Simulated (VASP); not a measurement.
# ZnS (F-43m) in VASP: further runs

ZnS is run at these levels: PBEsol; tasks: elastic constants.

All numbers are computed with VASP 6.6.1; they aren't measurements. Logs are shortened: lines on timing, memory, paths and dates and some standing lists are left out, and cuts for length are marked.

## Step 1: The cell of the first run

The structure is cubic, space group F-43m (No. 216). Conventional cell: a = 5.224 Å, b = 5.224 Å, c = 5.224 Å, α = 90.00°, β = 90.00°, γ = 90.00°. Zn (site symmetry -43m) has 4 S at 2.26 Å within 3.0 Å. S (site symmetry -43m) has 4 Zn at 2.26 Å within 3.0 Å.

## Step 2: Elastic constants, PBEsol

INCAR reads:

```
PREC = Accurate
ENCUT = 600
EDIFF = 1E-8
ISMEAR = 0
SIGMA = 0.01
LREAL = False
LASPH = True
NELM = 80
ALGO = Normal
ISIF = 3
LWAVE = False
LCHARG = True
GGA = PS
NBANDS = 16
IBRION = 6
NFREE = 2
POTIM = 0.015
NSW = 1
```

KPOINTS reads:

```
regular mesh
0
Gamma
  8 8 8
```

POSCAR reads:

```
ZnS
1.0
    0.0000000000      2.6122375449      2.6122375449
    2.6122375449      0.0000000000      2.6122375449
    2.6122375449      2.6122375449      0.0000000000
Zn S
1 1
Direct
    0.7500000000      0.7500000000      0.7500000000
    0.0000000000      0.0000000000      0.0000000000
```

Potentials or basis: VASP PAW PBE potentials, release 64 (Zn, S).

On the command line:

```console
cat potpaw_PBE.64/Zn/POTCAR potpaw_PBE.64/S/POTCAR > POTCAR
mpirun -np 1 vasp_std > vasp.out
```

OUTCAR:

```text
PREC = Accurate
   ENCUT = 600
   EDIFF = 1E-8
   ISMEAR = 0
   LREAL = False
   LASPH = True
   NELM = 80
   ISIF = 3
   GGA = PS
   IBRION = 6
   NFREE = 2
   POTIM = 0.015
   NSW = 1

 ion  position               nearest neighbor table
   1  0.750  0.750  0.750-   2 2.26   2 2.26   2 2.26   2 2.26
   2  0.000  0.000  0.000-   1 2.26   1 2.26   1 2.26   1 2.26

  LATTYP: Found a face centered cubic cell.
 ALAT       =     5.2244750898

  Lattice vectors:

 A1 = (   0.0000000000,   2.6122375449,   2.6122375449)
 A2 = (   2.6122375449,   0.0000000000,   2.6122375449)
 A3 = (   2.6122375449,   2.6122375449,   0.0000000000)

Analysis of symmetry for initial positions (statically):
=====================================================================
 Subroutine PRICEL returns:
 Original cell was already a primitive cell.

 Routine SETGRP: Setting up the symmetry group for a
 face centered cubic supercell.

 Subroutine GETGRP returns: Found 24 space group operations
 (whereof 24 operations were pure point group operations)
 out of a pool of 48 trial point group operations.

The static configuration has the point symmetry T_d .

Analysis of symmetry for dynamics (positions and initial velocities):
=====================================================================
 Subroutine PRICEL returns:
 Original cell was already a primitive cell.

 Routine SETGRP: Setting up the symmetry group for a
 face centered cubic supercell.

 Subroutine GETGRP returns: Found 24 space group operations
 (whereof 24 operations were pure point group operations)
 out of a pool of 48 trial point group operations.

The dynamic configuration has the point symmetry T_d .

 Subroutine INISYM returns: Found 24 space group operations
 (whereof 24 operations are pure point group operations),
 and found     1 'primitive' translations

----------------------------------------------------------------------------------------

                                     Primitive cell

  volume of cell :      35.6507

  direct lattice vectors                    reciprocal lattice vectors
     0.000000000  2.612237545  2.612237545    -0.191406789  0.191406789  0.191406789
     2.612237545  0.000000000  2.612237545     0.191406789 -0.191406789  0.191406789
     2.612237545  2.612237545  0.000000000     0.191406789  0.191406789 -0.191406789

  length of vectors
     3.694261764  3.694261764  3.694261764     0.331526283  0.331526283  0.331526283

  position of ions in fractional coordinates (direct lattice)
     0.750000000  0.750000000  0.750000000
     0.000000000  0.000000000  0.000000000

  ion indices of the primitive-cell ions
   primitive index   ion index
                 1           1
                 2           2

----------------------------------------------------------------------------------------

 KPOINTS: regular mesh

Automatic generation of k-mesh.
 Grid dimensions read from file:
 generate k-points for:    8    8    8

 Generating k-lattice:

  Cartesian coordinates                     Fractional coordinates (reciprocal lattice)
    -0.023925849  0.023925849  0.023925849     0.125000000  0.000000000  0.000000000
     0.023925849 -0.023925849  0.023925849     0.000000000  0.125000000  0.000000000
     0.023925849  0.023925849 -0.023925849     0.000000000  0.000000000  0.125000000

  Length of vectors
     0.041440785  0.041440785  0.041440785

  Shift w.r.t. Gamma in fractional coordinates (k-lattice)
     0.000000000  0.000000000  0.000000000

 Subroutine IBZKPT returns following result:
 ===========================================

 Found     29 irreducible k-points:

 Following reciprocal coordinates:
            Coordinates               Weight
  0.000000  0.000000  0.000000      1.000000
  0.125000  0.000000  0.000000      8.000000
  0.250000  0.000000  0.000000      8.000000
  0.375000  0.000000  0.000000      8.000000
  0.500000  0.000000  0.000000      4.000000
  0.125000  0.125000  0.000000      6.000000
[... 16 lines left out ...]
  0.500000  0.250000  0.125000     48.000000
 -0.375000  0.250000  0.125000     24.000000
 [... further k-points ...]
[... 26 lines left out ...]
   POTIM  = 0.0150    time-step for ionic-motion
   TEBEG  =    0.0;   TEEND  =   0.0 temperature during run
   PSTRESS=    0.0 pullay stress
   NELECT =      18.0000    total number of electrons
   NUPDOWN=      -1.0000    fix difference up-down
   EMIN   =  10.00;   EMAX   =-10.00  energy-range for DOS
   EFERMI =   0.00;   METHOD = LEGACY
   ISMEAR =     0;   SIGMA  =   0.01  broadening in eV -4-tet -1-fermi 0-gaus
   EFERMI_NEDOS =   21; number of points for ismear=-14 and -15
   IALGO  =     38    algorithm
   IMIX   =      4    mixing-type and parameters
     AMIX     =   0.40;   BMIX     =  1.00
     AMIX_MAG =   1.60;   BMIX_MAG =  1.00
  volume/ion in A,a.u.               =      17.83       120.29
  Fermi-wavevector in a.u.,A,eV,Ry     =   1.303596  2.463439 23.121229  1.699362
  Thomas-Fermi vector in A             =   2.434588
   LORBIT       =      0    0 simple, 1 ext, 2 COOP (PROOUT), +10 PAW based schemes
   GGA     = PS    functional components
   LHFCALC =     F    Hartree Fock is set to
   AEXX    =    0.0000 exact exchange contribution
   IVDW    =     0    specifies the selected vdW correction
   LEPSILON=     F    determine dielectric tensor
   LRPA    =     F    only Hartree local field effects (RPA)
 finite differences with symmetry
 non-spin polarized calculation
 Gauss-broadening in eV      SIGMA  =   0.01
  energy-cutoff  :      600.00
  volume of cell :       35.65
 maximum number of plane-waves:      1243
 NGX is ok and might be reduce to    30
   NGX = 15   NGY = 15   NGZ = 15

--------------------------------------- Ionic step        1  -------------------------------------------

 number of electron      17.9999992 magnetization

 Free energy of the ion-electron system (eV)
  ---------------------------------------------------
  ext. energy  EPLUGINS =         0.00000000
  ---------------------------------------------------
  free energy    TOTEN  =        -7.52782114 eV

  energy without entropy =       -7.52782114  energy(sigma->0) =       -7.52782114

------------------------ aborting loop because EDIFF is reached ----------------------------------------

  FORCE on cell =-STRESS in cart. coord.  units (eV):
  Direction    XX          YY          ZZ          XY          YZ          ZX
  --------------------------------------------------------------------------------------
  -------------------------------------------------------------------------------------
  Total        1.6084945      1.6084945      1.6084945      0.0000000     -0.0000000      0.0000000
  in kB       72.2873277     72.2873277     72.2873277      0.0000000     -0.0000000      0.0000000
  external PRESSURE =      72.2873277 kB  Pullay stress =       0.0000000 kB
[... 89 lines left out ...]
  FREE ENERGIE OF THE ION-ELECTRON SYSTEM (eV)
  ---------------------------------------------------
  free  energy   TOTEN  =        -7.5002956962 eV

  energy  without entropy=       -7.5002956962  energy(sigma->0) =       -7.50029570

[... ionic steps 4 to 14 ...]

--------------------------------------- Ionic step       15  -------------------------------------------

 number of electron      17.9999996 magnetization

------------------------ aborting loop because EDIFF is reached ----------------------------------------
[... 67 lines left out ...]
--------------------------------------- Ionic step       17  -------------------------------------------

 number of electron      17.9999992 magnetization

 Free energy of the ion-electron system (eV)
  ---------------------------------------------------
  ext. energy  EPLUGINS =         0.00000000
  ---------------------------------------------------
  free energy    TOTEN  =        -7.52692639 eV

  energy without entropy =       -7.52692639  energy(sigma->0) =       -7.52692639

 E-fermi :   3.0796     XC(G=0): -10.3331

 val. band max:        3.0311389932   @ k =   0.0000   0.0000   0.0000
 cond. band min:       5.4470510694   @ k =   0.0000   0.0000   0.0000
 fundamental gap:      2.4159120762
 Fermi energy:         3.0795712454

 k-point     1 :       0.0000    0.0000    0.0000
  band No.  band energies     occupation
      1     -10.9027      2.00000
      2      -3.8387      2.00000
      3      -3.8245      2.00000
      4      -3.8102      2.00000
      5      -3.1985      2.00000
      6      -3.1983      2.00000
[... 433 lines left out ...]
      3      -3.5944      2.00000
      4      -3.3050      2.00000
      5      -3.1888      2.00000
      6      -2.8883      2.00000
[... 8 lines left out ...]
     15      16.7338      0.00000
     16      17.7184      0.00000

 [... further k-points ...]
[... 5 lines left out ...]
  --------------------------------------------------------------------------------------
  -------------------------------------------------------------------------------------
  Total        1.6084128      1.6114193      1.6114193      0.0000000      0.1397313      0.0000000
  in kB       72.2836556     72.4187716     72.4187716      0.0000000      6.2796601      0.0000000
  external PRESSURE =      72.3737329 kB  Pullay stress =       0.0000000 kB
[... 17 lines left out ...]
  FREE ENERGIE OF THE ION-ELECTRON SYSTEM (eV)
  ---------------------------------------------------
  free  energy   TOTEN  =        -7.5269263890 eV

  energy  without entropy=       -7.5269263890  energy(sigma->0) =       -7.52692639

 INTERNAL STRAIN TENSORS FROM STRAINED CELLS
 ============================================

 INTERNAL STRAIN TENSOR FOR ION    1 for displacements in x,y,z  (eV/Angst):
          X           Y           Z          XY          YZ          ZX
  --------------------------------------------------------------------------------
  x     0.00000     0.00000    -0.00000     0.00000     9.30020     0.00000
  y    -0.00000    -0.00000    -0.00000     0.00000     0.00000     9.30026
  z    -0.00000     0.00000     0.00000     9.30010    -0.00000     0.00000

 INTERNAL STRAIN TENSORS FROM DISPLACED ATOMS
 ============================================

 INTERNAL STRAIN TENSOR FOR ION    1 for displacements in x,y,z  (eV/Angst):
          X           Y           Z          XY          YZ          ZX
  --------------------------------------------------------------------------------
  x     0.00000     0.00000     0.00000     0.00000     9.29777     0.00000
  y    -0.00000     0.00000    -0.00000     0.00000     0.00000     9.29777
  z     0.00000     0.00000     0.00000     9.29777     0.00000     0.00000

 INTERNAL STRAIN TENSOR FOR ION    2 for displacements in x,y,z  (eV/Angst):
          X           Y           Z          XY          YZ          ZX
  --------------------------------------------------------------------------------
  x     0.00000    -0.00000    -0.00000     0.00000    -9.30509     0.00000
  y    -0.00000     0.00000    -0.00000     0.00000     0.00000    -9.30509
  z    -0.00000    -0.00000     0.00000    -9.30509     0.00000     0.00000

 Eigenvectors and eigenvalues of the dynamical matrix
 ----------------------------------------------------

   1 f  =    9.503674 THz    59.713346 2PiTHz  317.008447 cm-1    39.304021 meV
             X         Y         Z           dx          dy          dz
      3.918356  3.918356  3.918356     0.000000    0.573134    0.000000
      0.000000  0.000000  0.000000     0.000000   -0.819462    0.000000
[... 21 lines left out ...]
   6 f/i=    0.005545 THz     0.034839 2PiTHz    0.184954 cm-1     0.022931 meV
             X         Y         Z           dx          dy          dz
      3.918356  3.918356  3.918356     0.000000    0.000000    0.819462
      0.000000  0.000000  0.000000     0.000000    0.000000    0.573134

--------------------------------------------------------------------------------------------------------

 ELASTIC MODULI CONTR FROM IONIC RELAXATION (kBar)
 Direction    XX          YY          ZZ          XY          YZ          ZX
 --------------------------------------------------------------------------------
 XX          -0.0000     -0.0000     -0.0000     -0.0000     -0.0000      0.0000
 YY          -0.0000     -0.0000     -0.0000     -0.0000     -0.0000     -0.0000
 ZZ          -0.0000     -0.0000     -0.0000     -0.0000     -0.0000      0.0000
 XY          -0.0000     -0.0000     -0.0000   -489.2122      0.0000      0.0000
 YZ          -0.0000     -0.0000     -0.0000      0.0000   -489.2122      0.0000
 ZX           0.0000     -0.0000      0.0000      0.0000      0.0000   -489.2122
 --------------------------------------------------------------------------------

 TOTAL ELASTIC MODULI (kBar)
 Direction    XX          YY          ZZ          XY          YZ          ZX
 --------------------------------------------------------------------------------
 XX        1275.9569    897.1187    897.1187     -0.0000     -0.0000      0.0000
 YY         897.1187   1275.9569    897.1187     -0.0000     -0.0000      0.0000
 ZZ         897.1187    897.1187   1275.9569      0.0000     -0.0000      0.0000
 XY          -0.0000     -0.0000      0.0000    476.6740      0.0000     -0.0000
 YZ          -0.0000     -0.0000     -0.0000      0.0000    476.6740     -0.0000
 ZX           0.0000      0.0000      0.0000     -0.0000     -0.0000    476.6740
 --------------------------------------------------------------------------------
```

It took 8.7 min on 1 thread of AMD EPYC 9R45 (Zen 5), shared host; peak memory 0.29 GiB.

What came out:

| Quantity | Value |
| --- | --- |
| Elastic constants C11, C12, C44 | 135, 97, 48 GPa |
| Voigt bulk modulus | 110 GPa |
| Highest phonon frequency at Γ, LO-TO splitting left out | 317 cm⁻¹ |

Phonon frequencies in cm⁻¹ (negative: imaginary):
```tsv
q point	frequencies
(0.000, 0.000, 0.000)	0 0 0 317 317 317
```

Elastic tensor in Voigt notation (GPa, in the Cartesian axes of the cell as first typed):
```
135  97  97   0   0   0
 97 135  97   0   0   0
 97  97 135   0   0   0
  0   0   0  48   0   0
  0   0   0   0  48   0
  0   0   0   0   0  48
```

Clamped-ion elastic tensor (GPa):
```
135  97  97   0   0   0
 97 135  97   0   0   0
 97  97 135   0   0   0
  0   0   0  97   0   0
  0   0   0   0  97   0
  0   0   0   0   0  97
```

On the elastic constants: the cell is under a pressure of 7.2 GPa, the mean of the first three numbers on OUTCAR's first "in kB" line. By convention, VASP's IBRION = 6 tables give the curvature of the energy in logarithmic strain, while the moduli and stability follow from the slopes of stress against strain. In a stressed cell the two differ by the pressure in the nine constants of the upper-left block (C11, C12, …, C33). So 7.2 GPa was added to those nine, and the others, such as C44, are unchanged. That makes C11 135 GPa in place of 128, and the Voigt bulk modulus 110 GPa in place of 102. The table in the OUTCAR excerpt is as VASP printed it.

Caveat: the cell is under stress, which shifts elastic constants; the PAW data sets were made with another functional, which shifts forces and pressure a little.

(Continued in part 2 of 2.)
